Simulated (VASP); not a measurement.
# MnSi2H2 (C2/m) in VASP: single point with PBE

Aim: the single point of MnSi2H2 with PBE.

All numbers are computed with VASP 6.6.1; they aren't measurements. Logs are shortened: lines on timing, memory, paths and dates and some standing lists are left out, and cuts for length are marked.

## 1. The cell of the first run

Symmetry: C2/m, No. 12, monoclinic system. Conventional cell: a = 8.800 Å, b = 3.458 Å, c = 8.341 Å, α = 90.00°, β = 118.84°, γ = 90.00°. Si (site symmetry m) has 3 Mn at 1.97 to 2.02 Å and 1 Si at 2.31 Å and 5 H at 2.40 to 2.58 Å within 2.6 Å. Si (site symmetry m) has 1 Si at 2.08 Å and 1 Mn at 2.09 Å and 7 H at 2.41 to 2.65 Å within 2.8 Å. Within 2.7 Å of Mn (site symmetry m) lie 4 Si at 1.97 to 2.09 Å and 6 H at 2.51 to 2.69 Å and 2 Mn at 2.62 Å. H (site symmetry m) has 7 Si at 2.41 to 2.78 Å and 4 Mn at 2.51 to 2.59 Å and 5 H at 2.89 to 3.18 Å within 3.2 Å. Within 3.2 Å of H (site symmetry m) lie 6 Si at 2.40 to 2.65 Å and 2 Mn at 2.69 Å and 7 H at 2.92 to 3.18 Å.

## 2. Single point, PBE

INCAR

```
SYSTEM = MnSi2H2
PREC = Accurate
ENCUT = 520
EDIFF = 1E-6
ISMEAR = -1
SIGMA = 0.1
LREAL = .False.
LASPH = .True.
NELM = 100
ALGO = Normal
ISIF = 2
LWAVE = .False.
LCHARG = .False.
GGA = PE
NBANDS = 34
```

KPOINTS

```
regular mesh
0
Gamma
  6 6 6
  0 0 0
```

POSCAR

```
MnSi2H2
1.0
    0.0000000000      3.4577190000      0.0000000000
    4.3998100000     -1.7288600000      0.0000000000
   -0.3765280000      1.7288600000     -7.3062320000
Si Mn H
4 2 4
Direct
    0.3509000000      0.2650000000      0.5632000000
    0.6491000000      0.7350000000      0.4368000000
    0.4970000000      0.8706000000      0.8766000000
    0.5030000000      0.1294000000      0.1234000000
    0.2727000000      0.9178000000      0.3724000000
    0.7273000000      0.0822000000      0.6276000000
    0.9982500000      0.6704400000      0.6739400000
    0.0017500000      0.3295600000      0.3260600000
    0.1890400000      0.2697600000      0.8916800000
    0.8109600000      0.7302400000      0.1083200000
```

Potentials or basis: VASP PAW PBE potentials, release 64 (Si, Mn_pv, H).

Started as:

```bash
$ cat potpaw_PBE.64/Si/POTCAR potpaw_PBE.64/Mn_pv/POTCAR potpaw_PBE.64/H/POTCAR > POTCAR
$ mpirun -np 1 vasp_std > vasp.out
```

OUTCAR:

```text
SYSTEM = MnSi2H2
   PREC = Accurate
   ENCUT = 520
   EDIFF = 1E-6
   ISMEAR = -1
   LREAL = .False.
   LASPH = .True.
   NELM = 100
   ISIF = 2
   GGA = PE

 ion  position               nearest neighbor table
   1  0.351  0.265  0.563-   6 1.97   6 1.97   5 2.02   2 2.31   2 3.01   2 3.01
   2  0.649  0.735  0.437-   5 1.97   5 1.97   6 2.02   1 2.31   1 3.01   1 3.01
   3  0.497  0.871  0.877-   4 2.08   6 2.09
   4  0.503  0.129  0.123-   3 2.08   5 2.09
   5  0.273  0.918  0.372-   2 1.97   2 1.97   1 2.02   4 2.09   6 2.62   6 2.62
   6  0.727  0.082  0.628-   1 1.97   1 1.97   2 2.02   3 2.09   5 2.62   5 2.62
   7  0.998  0.670  0.674-
   8  0.002  0.330  0.326-
   9  0.189  0.270  0.892-
  10  0.811  0.730  0.108-

  LATTYP: Found a base centered monoclinic cell.
 ALAT       =     8.7996200000
 B/A-ratio  =     0.3929395815
 C/A-ratio  =     0.9478514785
 COS(beta)  =    -0.4823655287

  Lattice vectors:

 A1 = (  -4.3998100000,  -1.7288590000,   0.0000000000)
 A2 = (  -4.3998100000,   1.7288600000,   0.0000000000)
 A3 = (   4.0232820000,   0.0000000000,  -7.3062320000)

Analysis of symmetry for initial positions (statically):
=====================================================================
 Subroutine PRICEL returns:
 Original cell was already a primitive cell.

 Routine SETGRP: Setting up the symmetry group for a
 base centered monoclinic supercell.

 Subroutine GETGRP returns: Found  4 space group operations
 (whereof  4 operations were pure point group operations)
 out of a pool of  4 trial point group operations.

The static configuration has the point symmetry C_2h.

Analysis of symmetry for dynamics (positions and initial velocities):
=====================================================================
 Subroutine PRICEL returns:
 Original cell was already a primitive cell.

 Routine SETGRP: Setting up the symmetry group for a
 base centered monoclinic supercell.

 Subroutine GETGRP returns: Found  4 space group operations
 (whereof  4 operations were pure point group operations)
 out of a pool of  4 trial point group operations.

The dynamic configuration has the point symmetry C_2h.

 Subroutine INISYM returns: Found  4 space group operations
 (whereof  4 operations are pure point group operations),
 and found     1 'primitive' translations

[... 118 lines left out ...]
   POTIM  = 0.5000    time-step for ionic-motion
   TEBEG  =    0.0;   TEEND  =   0.0 temperature during run
   PSTRESS=    0.0 pullay stress
   NELECT =      46.0000    total number of electrons
   NUPDOWN=      -1.0000    fix difference up-down
   EMIN   =  10.00;   EMAX   =-10.00  energy-range for DOS
   EFERMI =   0.00;   METHOD = LEGACY
   ISMEAR =    -1;   SIGMA  =   0.10  broadening in eV -4-tet -1-fermi 0-gaus
   EFERMI_NEDOS =   21; number of points for ismear=-14 and -15
   IALGO  =     38    algorithm
   IMIX   =      4    mixing-type and parameters
     AMIX     =   0.40;   BMIX     =  1.00
     AMIX_MAG =   1.60;   BMIX_MAG =  1.00
  volume/ion in A,a.u.               =      11.12        75.01
  Fermi-wavevector in a.u.,A,eV,Ry     =   1.219987  2.305440 20.250469  1.488367
  Thomas-Fermi vector in A             =   2.355220
   LORBIT       =      0    0 simple, 1 ext, 2 COOP (PROOUT), +10 PAW based schemes
   GGA     = PE    functional components
   LHFCALC =     F    Hartree Fock is set to
   AEXX    =    0.0000 exact exchange contribution
   IVDW    =     0    specifies the selected vdW correction
   LEPSILON=     F    determine dielectric tensor
   LRPA    =     F    only Hartree local field effects (RPA)
 non-spin polarized calculation
  energy-cutoff  :      520.00
  volume of cell :      111.15
 maximum number of plane-waves:      3040
 NGX is ok and might be reduce to    28
   NGX = 13   NGY = 17   NGZ = 27

 number of electron      45.9999998 magnetization

 Free energy of the ion-electron system (eV)
  ---------------------------------------------------
  ext. energy  EPLUGINS =         0.00000000
  ---------------------------------------------------
  free energy    TOTEN  =       -38.90125532 eV

  energy without entropy =      -38.69318358  energy(sigma->0) =      -38.79721945

 E-fermi :   6.1704     XC(G=0): -10.5826

 val. band max:        6.1604474736   @ k =  -0.3333   0.5000   0.1667
 cond. band min:       6.1714366470   @ k =   0.5000   0.1667  -0.0000
 fundamental gap:      0.0109891734
 Fermi energy:         6.1704197359

 k-point     1 :       0.0000    0.0000    0.0000
  band No.  band energies     occupation
      1     -41.2203      2.00000
      2     -41.1490      2.00000
      3     -41.1468      2.00000
      4     -41.0349      2.00000
      5     -40.8716      2.00000
      6     -40.8209      2.00000
[... 877 lines left out ...]
     33      10.9379      0.00000
     34      11.2063      0.00000

 [... further k-points ...]

------------------------ aborting loop because EDIFF is reached ----------------------------------------

  FORCE on cell =-STRESS in cart. coord.  units (eV):
  Direction    XX          YY          ZZ          XY          YZ          ZX
  --------------------------------------------------------------------------------------
  -------------------------------------------------------------------------------------
  Total       17.0122672     23.4230952     22.8220735     -0.0000019     -0.0000013     -1.2292244
  in kB      245.2198944    337.6274803    328.9641752     -0.0000268     -0.0000186    -17.7184065
  external PRESSURE =     303.9371833 kB  Pullay stress =       0.0000000 kB

 VOLUME and BASIS-vectors are now :
 -----------------------------------------------------------------------------
  energy-cutoff  :      520.00
  volume of cell :      111.15
      direct lattice vectors                 reciprocal lattice vectors
     0.000000000  3.457719000  0.000000000     0.113641304  0.289208001  0.062578223
     4.399810000 -1.728860000  0.000000000     0.227282542  0.000000000 -0.011713047
    -0.376528000  1.728860000 -7.306232000     0.000000000  0.000000000 -0.136869456

 POSITION                                       TOTAL-FORCE (eV/Angst)
 -----------------------------------------------------------------------------------
      0.95389      1.72886     -4.11487         6.407782     -0.000001     -0.734766
      3.06939      1.72886     -3.19136        -6.407782      0.000001      0.734766
      3.50041      1.72886     -6.40464        -3.356278      0.000000      0.846915
      0.52287      1.72886     -0.90159         3.356278     -0.000000     -0.846915
      3.89793     -0.00000     -2.72084         0.109339     -0.000000      3.448331
      0.12536      3.45772     -4.58539        -0.109339      0.000000     -3.448331
      2.69605      3.45772     -4.92396        -0.061884      0.000000     -0.191594
      1.32723     -0.00000     -2.38227         0.061884     -0.000000      0.191594
      0.85115      1.72886     -6.51482        -0.123401      0.000000      0.093736
      3.17213      1.72886     -0.79141         0.123401     -0.000000     -0.093736
 -----------------------------------------------------------------------------------
    total drift:                               -0.000000     -0.000000      0.000000

  FREE ENERGIE OF THE ION-ELECTRON SYSTEM (eV)
  ---------------------------------------------------
  free  energy   TOTEN  =       -38.9012553232 eV

  energy  without entropy=      -38.6931835797  energy(sigma->0) =      -38.79721945
```

OSZICAR:

```text
N       E                     dE             d eps       ncg     rms          rms(c)
DAV:   1     0.373179296674E+03    0.37318E+03   -0.24058E+04  5056   0.135E+03
DAV:   2    -0.194449254911E+02   -0.39262E+03   -0.37336E+03  4768   0.356E+02
DAV:   3    -0.419270429745E+02   -0.22482E+02   -0.21454E+02  5526   0.951E+01
DAV:   4    -0.424875398347E+02   -0.56050E+00   -0.55518E+00  5264   0.142E+01
DAV:   5    -0.424970698752E+02   -0.95300E-02   -0.95257E-02  5386   0.213E+00    0.231E+01
DAV:   6    -0.401814374800E+02    0.23156E+01   -0.18216E+01  5342   0.344E+01    0.111E+01
DAV:   7    -0.418925011994E+02   -0.17111E+01   -0.24123E+01  5588   0.424E+01    0.201E+01
DAV:   8    -0.389512235428E+02    0.29413E+01   -0.69678E+00  5376   0.214E+01    0.448E+00
DAV:   9    -0.389019620931E+02    0.49261E-01   -0.55131E-01  5090   0.460E+00    0.124E+00
DAV:  10    -0.389014151243E+02    0.54697E-03   -0.32693E-02  5300   0.135E+00    0.461E-01
DAV:  11    -0.389012931453E+02    0.12198E-03   -0.44654E-03  5456   0.489E-01    0.148E-01
DAV:  12    -0.389012488739E+02    0.44271E-04   -0.43385E-04  5270   0.186E-01    0.747E-02
DAV:  13    -0.389012556805E+02   -0.68066E-05   -0.76196E-05  5098   0.652E-02    0.180E-02
DAV:  14    -0.389012553232E+02    0.35734E-06   -0.58514E-06  5400   0.219E-02
   1 F= -.38901255E+02 E0= -.38797219E+02  d E =-.208072E+00
```

stdout:

```text
POSCAR found type information on POSCAR SiMnH
 POSCAR found :  3 types and      10 ions
 scaLAPACK will be used
 LDA part: xc-table for (Slater+PW92), standard interpolation
 POSCAR, INCAR and KPOINTS ok, starting setup
 FFT: planning ... GRIDC
 FFT: planning ... GRID_SOFT
 FFT: planning ... GRID
 WAVECAR not read
 entering main loop
```

It took 3.4 min on 1 thread of Intel Xeon Platinum 8259CL at 2.50GHz (Skylake/Cascade Lake), shared host; peak memory 0.36 GiB.

Results:

| Quantity | Value |
| --- | --- |
| Free energy | -38.9013 eV |
| Pressure | 30.4 GPa |
| Largest force | 6.450 eV/Å |
| Band gap on the k mesh | zero (bands 23 and 24 overlap by 0.74 eV) |

Forces in eV/Å, atoms in the order of the input:
```
Si   6.408  0.000 -0.735
Si  -6.408  0.000  0.735
Si  -3.356  0.000  0.847
Si   3.356  0.000 -0.847
Mn   0.109  0.000  3.448
Mn  -0.109  0.000 -3.448
H   -0.062  0.000 -0.192
H    0.062  0.000  0.192
H   -0.123  0.000  0.094
H    0.123  0.000 -0.094
```

Caveat: the cell stands under pressure; the run has no spin polarisation; forces of over 1 eV/Å act on the atoms, so gaps and moduli don't describe the material at rest. Spin polarisation is off, so any magnetic state and its effect on volume and gap are missing.
